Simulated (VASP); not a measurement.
Set up this calculation in VASP 6.6.1, as the native input.

```
Task                   : single point
Functional             : LDA
Potentials or basis    : VASP PAW LDA potentials, release 64 (O, H, C)
Cutoff                 : 520 eV
k mesh                 : 1 × 1 × 1
Occupations            : fermi-dirac, width 0.02 eV
Spin                   : no spin polarisation
Dipole correction      : no
Further INCAR settings : ALGO = Normal; EDIFF = 1e-06; NBANDS = 60
```

The structure of H20CO9 lies in POSCAR:

```
H20CO9
1.0
    6.9637580000      0.0000000000      0.0000000000
    0.0000000000      6.9637580000      0.0000000000
    0.0000000000      0.0000000000      6.9637580000
O H C
9 20 1
Direct
    0.3539324600      0.8480909302      0.7629070396
    0.4242249659      0.9165884283      0.1231518959
    0.6738746522      0.1896820653     -0.0282318828
    0.5912612127      0.5822430935      0.6550342502
    0.3832844277      0.1878726975      0.4520834871
    0.8756478901      0.8236501039     -0.0449757157
    1.0571447198      0.1215579289      0.7185918867
   -0.0632991554      0.4508772419      0.8447737558
    0.9952384905      0.3396298378      0.1887199412
    0.4611303265      0.7605232692      0.7423290700
    0.3965531255      0.9350841887      0.6599453916
    0.3750273918      0.8878683033     -0.0062753473
    0.4564058659      0.7975291502      0.1934156816
    0.6733720500      0.0557314025     -0.0697324634
    0.6939930997      0.1776339729      0.1154118222
    0.7086547235      0.5252192853      0.7174718019
    0.5521300424      0.4663143090      0.5822718136
    0.3946719573      0.0891472679      0.3480448344
    0.2484147209      0.1732828740      0.5209687068
    0.8891176287      0.8041491390      0.0956667363
    0.8881124244      0.6976692757     -0.1010230396
    1.1038005629     -0.0059307058      0.7495665415
    0.9169905100      0.1307770890      0.7345602762
    0.0235217823      0.3786317675      0.7815320406
   -0.0500735379      0.4386999089      0.9828026764
    0.9785233778      0.3034137602      0.4787357631
    1.1152886128      0.2664940396      0.1900841471
    0.9682128529      0.5605881192      0.3776983634
    0.7750556524      0.3985778943      0.3685079235
    0.9246587834      0.3989081757      0.3690105256
```

These files were run (other wordings do the same):

INCAR

```
SYSTEM = H20CO9
  PREC = Accurate
  ENCUT = 520
  EDIFF = 1E-6
  ISMEAR = -1
  SIGMA = 0.02
  LREAL = .False.
  LASPH = .True.
  NELM = 120
  ALGO = Normal
  ISIF = 2
  LWAVE = .False.
  LCHARG = .True.
  GGA = CA
  LELF = .True.
  LVHAR = .True.
  NBANDS = 60
  GGA_COMPAT = .False.
```

KPOINTS

```
regular mesh
0
Gamma
  1 1 1
  0 0 0
```

Potentials or basis: VASP PAW LDA potentials, release 64 (O, H, C).

Command:

```sh
$ cat potpaw_LDA.64/O/POTCAR potpaw_LDA.64/H/POTCAR potpaw_LDA.64/C/POTCAR > POTCAR
$ mpirun -np 1 vasp_gam > vasp.out
```

Results of the run:

```json
{
 "Pressure": "0.0 GPa",
 "Largest force": "5.754 eV/Å"
}
```

Caveat: the k points lie up to 0.90 Å⁻¹ apart, too coarse for converged energies, forces and pressures; the atoms stand as in a frame of molecular dynamics.

It took 34 s on 1 thread of Intel(R) Xeon(R) Processor (Emerald Rapids), with other jobs on the host, peak memory 0.29 GiB.
